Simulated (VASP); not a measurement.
Here is a VASP 6.6.1 calculation.

File INCAR:

```
ALGO = Normal
EDIFF = 1E-6
ENCUT = 520
GGA = PE
GGA_COMPAT = False
ISIF = 2
ISMEAR = -1
LASPH = True
LCHARG = False
LREAL = False
LWAVE = False
NBANDS = 62
NELM = 120
NELMDL = -8
PREC = Accurate
SIGMA = 0.02
```

KPOINTS

```
k-points
0
Gamma
  3 3 1
```

POSCAR

```
H4C16Cl3
1.0
    5.0487420986      0.0000000000      0.0000000000
    2.5243710493      4.3723389146      0.0000000000
    0.0000000000      0.0000000000     18.4864260000
H C Cl
4 16 3
Direct
    0.1666666667      0.1666666667      0.0540937000
    0.6666666667      0.1666666667      0.0540937000
    0.1666666667      0.6666666667      0.0540937000
    0.6666666667      0.6666666667      0.0540937000
    0.1666666667      0.1666666667      0.1135969000
    0.6666666667      0.1666666667      0.1135969000
    0.1666666667      0.6666666667      0.1135969000
    0.6666666667      0.6666666667      0.1135969000
   -0.1666666667      0.3333333333      0.1414706000
    0.3333333333      0.3333333333      0.1414706000
   -0.1666666667      0.8333333333      0.1414706000
    0.3333333333      0.8333333333      0.1414706000
   -0.1635321281      0.3270642563      0.2263497780
    0.3333333333      0.3333333333      0.2262269877
   -0.1635321281      0.8364678719      0.2263497780
    0.3270642563      0.8364678719      0.2263497780
    0.0000000000      0.0000000000      0.2506722679
    0.5008293760     -0.0016587521      0.2518783795
   -0.0016587521      0.5008293760      0.2518783795
    0.5008293760      0.5008293760      0.2518783795
    0.4999727367      0.0000545265      0.3495218147
    0.0000545265      0.4999727367      0.3495218147
    0.4999727367      0.4999727367      0.3495218147
```

Potentials or basis: VASP PAW PBE potentials, release 64 (H, C, Cl).

Command:

```console
$ cat potpaw_PBE.64/H/POTCAR potpaw_PBE.64/C/POTCAR potpaw_PBE.64/Cl/POTCAR > POTCAR
$ mpirun -np 1 vasp_std > vasp.out
```

**Question.** What does it give for the band gap on the k mesh?

**Answer.** Zero (an odd number of electrons rules out a gap without spin polarisation).

**Question.** What does it give for the largest force?

**Answer.** 1.267 eV/Å.

Forces in eV/Å, atoms in the order of the input:
```
H    0.023  0.013 -0.170
H   -0.023  0.013 -0.170
H    0.000 -0.027 -0.170
H    0.000  0.000 -0.350
C   -0.085 -0.049  1.263
C    0.085 -0.049  1.263
C    0.000  0.098  1.263
C    0.000  0.000  0.879
C    0.000  0.383 -1.028
C    0.000  0.000 -0.850
C   -0.331 -0.191 -1.028
C    0.331 -0.191 -1.028
C    0.000  0.023  0.009
C    0.000  0.000  0.001
C   -0.020 -0.012  0.009
C    0.020 -0.012  0.009
C    0.000  0.000  0.018
C    0.000 -0.005  0.079
C   -0.004  0.002  0.079
C    0.004  0.002  0.079
Cl   0.000 -0.001 -0.053
Cl  -0.001  0.000 -0.053
Cl   0.001  0.000 -0.053
```

Caveat: the k points lie up to 0.48 Å⁻¹ apart, too coarse for converged energies and pressures of a metal; an odd number of electrons without spin polarisation forces a metal; a magnetic or distorted state may lie lower.

The PBE single point behind this (23 atoms in its input) took 9.5 min of wall time on one MPI rank of AMD EPYC 7R13. The host was shared with other jobs, which can slow a run.
